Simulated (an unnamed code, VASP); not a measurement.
Two plane-wave programs on NbSnTe4

File INCAR:

```
SYSTEM = NbSnTe4
PREC = Accurate
ENCUT = 520
EDIFF = 1E-6
ISMEAR = 0
SIGMA = 0.1
LREAL = .FALSE.
LASPH = .TRUE.
NELM = 150
ALGO = Normal
ISIF = 2
LWAVE = .FALSE.
LCHARG = .FALSE.
ISPIN = 2
MAGMOM = 1 0 0 0 0 0
LORBIT = 11
LMAXMIX = 4
GGA = PE
NBANDS = 38
```

Contents of KPOINTS:

```
Automatic mesh
0
G
  4 4 4
  0 0 0
```

File POSCAR:

```
NbSnTe4
1.0
    6.1038034006      0.0000000000      0.0000000000
    0.0000000000      6.1038034006      0.0000000000
    0.0000000000      0.0000000000      5.5644895475
Nb Sn Te
1 1 4
Direct
    0.5000000000      0.5000000000      0.5000000000
    0.0000000000      0.0000000000      0.0000000000
    0.5000000000      0.5000000000      0.0000000000
    0.0000000000      0.5000000000      0.0000000000
    0.5000000000      0.0000000000      0.0000000000
    0.0000000000      0.0000000000      0.5000000000
```

Input for the unnamed code:

```yaml
crystal:
  lattice:
    - [6.1038034006, 0.0, 0.0]
    - [0.0, 6.1038034006, 0.0]
    - [0.0, 0.0, 5.5644895475]
  atoms:
    - { symbol: Nb, position: [0.5, 0.5, 0.5], spin: 1.0 }
    - { symbol: Sn, position: [0.0, 0.0, 0.0] }
    - { symbol: Te, position: [0.5, 0.5, 0.0] }
    - { symbol: Te, position: [0.0, 0.5, 0.0] }
    - { symbol: Te, position: [0.5, 0.0, 0.0] }
    - { symbol: Te, position: [0.0, 0.0, 0.5] }
basis:
  ecutwfc: 420
kpoints:
  mp_grid: { grid: [4, 4, 4] }
hamiltonian:
  xc: pbe
scf:
  occupations: { method: gaussian, width: 0.1 }
  lower_state_search: "off"
output:
  forces: true
  stress: true
  eigenvalues: true
  populations: true
magnetization:
  spin_polarized: true
```

Alike in both runs: task single point; functional PBE; k mesh 4 × 4 × 4; occupations gaussian, width 0.1 eV; collinear spin.

```csv
,VASP,unnamed code
version,VASP 6.6.1,unnamed code
potentials or method,"VASP PAW PBE potentials, release 64 (Nb_sv, Sn_d, Te)","scalar-relativistic, plane waves, PAW"
plane-wave cutoff (eV),520,420
valence electrons in the cell,51,91
```

VASP gave:

```
gap on the k mesh at the Fermi level (eV)                     : none
pressure (GPa)                                                : 0.4
traceless stress, the component that is largest in VASP (GPa) : 0.68
net moment per atom (μB)                                      : 0.12
size of the moment on the site where the two differ most (μB) : 0.37
```

Problem. Estimate the unnamed code's values.

Solution. gap on the k mesh at the Fermi level (eV): none; pressure (GPa): 1.4; traceless stress, the component that is largest in VASP (GPa): 2.21; net moment per atom (μB): 0.51; size of the moment on the site where the two differ most (μB): 2.18.

The net moments are unlike, so the other rows may belong to different states. Site moments also hang on the region over which each program counts them. A gap of «none» marks a metal or a gap that the smearing closes. VASP's potentials hold 51 valence electrons a cell and the unnamed code's 91, so a difference there can come from the potentials and not from the codes. The unnamed code's warnings: stability check not made.

Neither program's run includes spin-orbit coupling.

Cost of the runs:

|  | unnamed code | VASP |
| --- | --- | --- |
| wall time | 51 s | not given |
| run on | 1 thread | 1 core |
| processor | Arm Neoverse V2 | Intel Xeon 6975P-C (Granite Rapids) |
| launch command | `dft run input.yaml --threads 1 --pin off --max-ram 2560MiB --backend cpu --events-out ev --progress --plain --runs-dir out` | `mpirun -np 1 vasp_std > vasp.out` |

Each time is that of a single run on a host shared with other jobs, which can slow it. A time includes anything else that the run computed. The unnamed code was a development build.
